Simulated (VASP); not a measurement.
# Fe (I4/mmm) in VASP: a series of runs, part 2 of 3

VASP 6.6.1. Earlier steps stand in the parts before.

**3. Single point, PBE, collinear spin, antiferromagnetic start (11.22 Å³/atom)**

This run uses another cell than the first one, of 11.22 Å³/atom.

INCAR reads:

```
SYSTEM = Fe
PREC = Accurate ; ENCUT = 690
EDIFF = 1E-6 ; ISMEAR = -1
SIGMA = 0.05 ; LREAL = .False.
LASPH = .True. ; NELM = 200
ALGO = Normal ; ISIF = 2
LWAVE = .False. ; LCHARG = .True.
ISPIN = 2 ; MAGMOM = 1.537 -1.537
LORBIT = 11 ; LMAXMIX = 4
GGA = PE ; LELF = .True.
LVHAR = .True. ; NBANDS = 27
GGA_COMPAT = .False.
```

KPOINTS reads:

```
regular mesh
0
Gamma
  15 15 10
  0 0 0
```

POSCAR reads:

```
Fe
1.0
    2.4532688008      0.0000000000      0.0000000000
    0.0000000000      2.4532688008      0.0000000000
    0.0000000000      0.0000000000      3.7296004001
Fe
2
Direct
    1.0000000000      1.0000000000      0.0000000000
    0.5000000000      0.5000000000      0.5000000000
```

Potentials or basis: VASP PAW PBE potentials, release 64 (Fe_sv).

Run with:

```console
$ cat potpaw_PBE.64/Fe_sv/POTCAR > POTCAR
$ mpirun -np 1 vasp_std > vasp.out
```

OUTCAR:

```text
SYSTEM = Fe
   PREC = Accurate
   ENCUT = 690
   EDIFF = 1E-6
   ISMEAR = -1
   LREAL = .False.
   LASPH = .True.
   NELM = 200
   ISIF = 2
   ISPIN = 2
   LORBIT = 11
   GGA = PE

 ion  position               nearest neighbor table
   1  0.000  0.000  0.000-
   2  0.500  0.500  0.500-

  LATTYP: Found a simple tetragonal cell.
 ALAT       =     2.4532688008
 C/A-ratio  =     1.5202575433

  Lattice vectors:

 A1 = (   2.4532688008,   0.0000000000,   0.0000000000)
 A2 = (   0.0000000000,   2.4532688008,   0.0000000000)
 A3 = (   0.0000000000,   0.0000000000,   3.7296004001)

Analysis of symmetry for initial positions (statically):
=====================================================================
 Subroutine PRICEL returns following result:

  LATTYP: Found a body centered tetragonal cell.
 ALAT       =     2.4532688008
 C/A-ratio  =     1.5202575433
[... 12 lines left out ...]
 Subroutine GETGRP returns: Found 16 space group operations
 (whereof 16 operations were pure point group operations)
 out of a pool of 16 trial point group operations.

The static configuration has the point symmetry D_4h.

Analysis of symmetry for dynamics (positions and initial velocities):
=====================================================================
 Subroutine PRICEL returns following result:

  LATTYP: Found a body centered tetragonal cell.
 ALAT       =     2.4532688008
 C/A-ratio  =     1.5202575433
[... 12 lines left out ...]
 Subroutine GETGRP returns: Found 16 space group operations
 (whereof 16 operations were pure point group operations)
 out of a pool of 16 trial point group operations.

The dynamic configuration has the point symmetry D_4h.

Analysis of structural, dynamic, and magnetic symmetry:
=====================================================================
 Subroutine PRICEL returns following result:

  LATTYP: Found a body centered tetragonal cell.
 ALAT       =     2.4532688008
 C/A-ratio  =     1.5202575433
[... 12 lines left out ...]
 Subroutine GETGRP returns: Found 16 space group operations
 (whereof 16 operations were pure point group operations)
 out of a pool of 16 trial point group operations.

The overall configuration has the point symmetry D_4h.

 Subroutine INISYM returns: Found 16 space group operations
 (whereof 16 operations are pure point group operations),
 and found     2 'primitive' translations

----------------------------------------------------------------------------------------

                                     Primitive cell

  volume of cell :      11.2234

  direct lattice vectors                    reciprocal lattice vectors
     1.226634400 -1.226634400 -1.864800200     0.407619418  0.000000000 -0.268125239
    -1.226634400  1.226634400 -1.864800200    -0.000000000  0.407619418 -0.268125239
     1.226634400  1.226634400  1.864800200     0.407619418  0.407619418  0.000000000

  length of vectors
     2.546908654  2.546908654  2.546908654     0.487898282  0.487898282  0.576460909

  position of ions in fractional coordinates (direct lattice)
     0.000000000  0.000000000  0.000000000

  ion indices of the primitive-cell ions
   primitive index   ion index
                 1           1

----------------------------------------------------------------------------------------

 KPOINTS: regular mesh

Automatic generation of k-mesh.
 Grid dimensions read from file:
 generate k-points for:   15   15   10
[... 60 lines left out ...]
   LSORBIT =      F    spin-orbit coupling
   LASPH  =      T    aspherical Exc in radial PAW
   ENCUT  =  690.0 eV  50.71 Ry    7.12 a.u.   5.25  5.25  7.99*2*pi/ulx,y,z
   NELM   =    200;   NELMIN=  2; NELMDL= -5     # of ELM steps
   EDIFF  = 0.1E-05   stopping-criterion for ELM
   LREAL  =      F    real-space projection
   EDIFFG = 0.1E-04   stopping-criterion for IOM
   NSW    =      0    number of steps for IOM
   IBRION =     -1    ionic relax: 0-MD 1-quasi-New 2-CG
   NFREE  =      0    steps in history (QN), initial steepest desc. (CG)
   ISIF   =      2    stress and relaxation
   ISYM   =      2    0-nonsym 1-usesym 2-fastsym
   POTIM  = 0.5000    time-step for ionic-motion
   TEBEG  =    0.0;   TEEND  =   0.0 temperature during run
   PSTRESS=    0.0 pullay stress
   NELECT =      32.0000    total number of electrons
   NUPDOWN=      -1.0000    fix difference up-down
   EMIN   =  10.00;   EMAX   =-10.00  energy-range for DOS
   EFERMI =   0.00;   METHOD = LEGACY
   ISMEAR =    -1;   SIGMA  =   0.05  broadening in eV -4-tet -1-fermi 0-gaus
   EFERMI_NEDOS =   21; number of points for ismear=-14 and -15
   IALGO  =     38    algorithm
   IMIX   =      4    mixing-type and parameters
     AMIX     =   0.40;   BMIX     =  1.00
     AMIX_MAG =   1.60;   BMIX_MAG =  1.00
  volume/ion in A,a.u.               =      11.22        75.74
  Fermi-wavevector in a.u.,A,eV,Ry     =   1.842499  3.481819 46.189101  3.394803
  Thomas-Fermi vector in A             =   2.894393
   LORBIT       =     11    0 simple, 1 ext, 2 COOP (PROOUT), +10 PAW based schemes
   GGA     = PE    functional components
   LHFCALC =     F    Hartree Fock is set to
   AEXX    =    0.0000 exact exchange contribution
   IVDW    =     0    specifies the selected vdW correction
   LEPSILON=     F    determine dielectric tensor
   LRPA    =     F    only Hartree local field effects (RPA)
 spin polarized calculation
  energy-cutoff  :      690.00
  volume of cell :       22.45
 maximum number of plane-waves:       950
 NGX is ok and might be reduce to    24

 number of electron      32.0000016 magnetization       0.0000000

 number of electron      32.0000016 magnetization      -0.0000000

 Free energy of the ion-electron system (eV)
  ---------------------------------------------------
  ext. energy  EPLUGINS =         0.00000000
  ---------------------------------------------------
  free energy    TOTEN  =       -16.53720412 eV

  energy without entropy =      -16.51731469  energy(sigma->0) =      -16.52725941

 E-fermi :  12.5542     XC(G=0): -13.8165

 val. band max:       12.5530015242   @ k =   0.2000   0.2000   0.2000
 cond. band min:      12.5557521756   @ k =   0.3333   0.2667   0.5000
 fundamental gap:      0.0027506514
 Fermi energy:        12.5541791738

 spin component 1

 k-point     1 :       0.0000    0.0000    0.0000
  band No.  band energies     occupation
      1     -75.6369      1.00000
      2     -73.7231      1.00000
      3     -41.6965      1.00000
      4     -41.5103      1.00000
      5     -41.5103      1.00000
      6     -39.7715      1.00000
[... 709 lines left out ...]
     26      33.0255      0.00000
     27      34.5273      0.00000

 [... further k-points ...]

 spin component 2

 k-point     1 :       0.0000    0.0000    0.0000
  band No.  band energies     occupation
      1     -75.6369      1.00000
      2     -73.7231      1.00000
      3     -41.6965      1.00000
      4     -41.5103      1.00000
      5     -41.5103      1.00000
      6     -39.7715      1.00000
[... 709 lines left out ...]
     26      33.0255      0.00000
     27      34.5273      0.00000

 [... further k-points ...]

------------------------ aborting loop because EDIFF is reached ----------------------------------------

  FORCE on cell =-STRESS in cart. coord.  units (eV):
  Direction    XX          YY          ZZ          XY          YZ          ZX
  --------------------------------------------------------------------------------------
  -------------------------------------------------------------------------------------
  Total       -1.3168507     -1.3168507     -0.9998622      0.0000000      0.0000000     -0.0000000
  in kB      -93.9927914    -93.9927914    -71.3671206      0.0000000      0.0000000     -0.0000000
  external PRESSURE =     -86.4509011 kB  Pullay stress =       0.0000000 kB

 VOLUME and BASIS-vectors are now :
 -----------------------------------------------------------------------------
  energy-cutoff  :      690.00
  volume of cell :       22.45
      direct lattice vectors                 reciprocal lattice vectors
     2.453268801  0.000000000  0.000000000     0.407619418  0.000000000  0.000000000
     0.000000000  2.453268801  0.000000000     0.000000000  0.407619418  0.000000000
     0.000000000  0.000000000  3.729600400     0.000000000  0.000000000  0.268125239

 POSITION                                       TOTAL-FORCE (eV/Angst)
 -----------------------------------------------------------------------------------
      0.00000      0.00000      0.00000         0.000000     -0.000000      0.000000
      1.22663      1.22663      1.86480        -0.000000      0.000000     -0.000000
 -----------------------------------------------------------------------------------
    total drift:                                0.000000      0.000000     -0.000000

  FREE ENERGIE OF THE ION-ELECTRON SYSTEM (eV)
  ---------------------------------------------------
  free  energy   TOTEN  =       -16.5372041248 eV

  energy  without entropy=      -16.5173146947  energy(sigma->0) =      -16.52725941

 total charge

# of ion       s       p       d       tot
------------------------------------------
    1        2.192   6.043   5.499  13.735
    2        2.192   6.043   5.499  13.735
--------------------------------------------------
tot          4.385  12.086  10.998  27.469

 magnetization (x)

# of ion       s       p       d       tot
------------------------------------------
    1        0.012   0.013   1.593   1.618
    2       -0.012  -0.013  -1.593  -1.618
--------------------------------------------------
tot          0.000   0.000   0.000   0.000
```

stdout:

```text
POSCAR found type information on POSCAR Fe
 POSCAR found :  1 types and       2 ions
 scaLAPACK will be used
 LDA part: xc-table for (Slater+PW92), standard interpolation
 POSCAR, INCAR and KPOINTS ok, starting setup
 FFT: planning ... GRIDC
 FFT: planning ... GRID_SOFT
 FFT: planning ... GRID
 WAVECAR not read
 entering main loop
```

Wall time 4.6 min (1 thread of Intel Xeon Platinum 8259CL at 2.50GHz (Skylake/Cascade Lake), shared host); peak memory 0.36 GiB.

Results:

| Property | Result |
| --- | --- |
| Free energy | -16.5372 eV |
| Pressure | -8.6 GPa |
| Band gap on the k mesh | zero (filled and empty bands overlap) |
| Net moment | 0.00 μB per cell |
| Site moments | Fe +1.62, -1.62 μB |
| Valence electrons inside the program's atomic spheres | Fe 13.73 |

Stress tensor (GPa, compression positive):
```
-9.40  0.00  0.00
 0.00 -9.40  0.00
 0.00  0.00 -7.14
```

Caveat: the cell stands under tension; the antiferromagnetic order is the one typed at the start, and another may lie lower.

**4. Single point, HSE06, collinear spin, antiferromagnetic start**

This run uses another cell than the first one, of 10.79 Å³/atom.

POSCAR reads:

```
Fe
1.0
    2.4214045581      0.0000000000      0.0000000000
    0.0000000000      2.4214045581      0.0000000000
    0.0000000000      0.0000000000      3.6811567643
Fe
2
Direct
    1.0000000000      1.0000000000      0.0000000000
    0.5000000000      0.5000000000      0.5000000000
```

INCAR.step1 reads:

```
SYSTEM = Fe
PREC = Accurate
ENCUT = 520
EDIFF = 1E-5
ISMEAR = -1
SIGMA = 0.1
LREAL = .False.
LASPH = .True.
NELM = 150
ALGO = Normal
ISIF = 2
LWAVE = .True.
ISPIN = 2
MAGMOM = 1.537 -1.537
LORBIT = 11
LMAXMIX = 4
GGA = PE
NBANDS = 19
KPAR = 2
```

INCAR.step2 reads:

```
SYSTEM = Fe
PREC = Accurate
ENCUT = 520
EDIFF = 1E-7
ISMEAR = -1
SIGMA = 0.1
LREAL = .False.
LASPH = .True.
NELM = 150
ALGO = Normal
ISIF = 2
LWAVE = .False.
LCHARG = .True.
ISPIN = 2
MAGMOM = 1.537 -1.537
LORBIT = 11
LMAXMIX = 4
GGA = PE
LHFCALC = .True.
HFSCREEN = 0.2079
PRECFOCK = Normal
LVHAR = .True.
ISTART = 1
NBANDS = 19
KPAR = 2
```

KPOINTS reads:

```
regular mesh
0
Gamma
  7 7 5
  0 0 0
```

Potentials or basis: VASP PAW PBE potentials, release 64 (Fe).

Run with:

```console
$ cat potpaw_PBE.64/Fe/POTCAR > POTCAR
$ cp INCAR.step1 INCAR
$ mpirun -np 2 vasp_std > vasp.out
$ cp INCAR.step2 INCAR
$ mpirun -np 2 vasp_std > vasp.out
```

Wall time 1.9 h (2 MPI ranks of Intel Xeon Platinum 8488C (Sapphire Rapids), shared host); peak memory 0.25 GiB.

It converged, with:

* Free energy: -21.9722 eV
* Pressure: 33.1 GPa
* Band gap on the k mesh: zero (filled and empty bands overlap)
* Net moment: 0.00 μB per cell
* Site moments: Fe +2.90, -2.90 μB
* Valence electrons inside the program's atomic spheres: Fe 7.42

Stress tensor (GPa, compression positive):
```
29.47  0.00  0.00
 0.00 29.47  0.00
 0.00  0.00 40.48
```

Levels at points of the mesh, in eV from the Fermi level:
Spin up:
```csv
k point,band 6,band 7,band 8,band 9,band 10,band 11
"(0.00, 0.00, 0.00)",-3.63,-3.23,-0.25,0.84,2.37,2.37
```
Spin down:
| k point | band 5 | band 6 | band 7 | band 8 | band 9 | band 10 | band 11 | band 12 |
| --- | --- | --- | --- | --- | --- | --- | --- | --- |
| (0.00, 0.00, 0.00) | -4.62 | -3.63 | -3.23 | -0.25 | 0.84 | 2.37 | 2.37 | 4.16 |

Caveat: the k points lie up to 0.37 Å⁻¹ apart, too coarse for converged energies and pressures of a metal; the antiferromagnetic order is the one typed at the start, and another may lie lower; the PAW data sets were made with another functional, which shifts forces and pressure a little.

[end of part 2 of 3]

The gap in the log of VASP goes by the Fermi energy; the results here count the filled bands.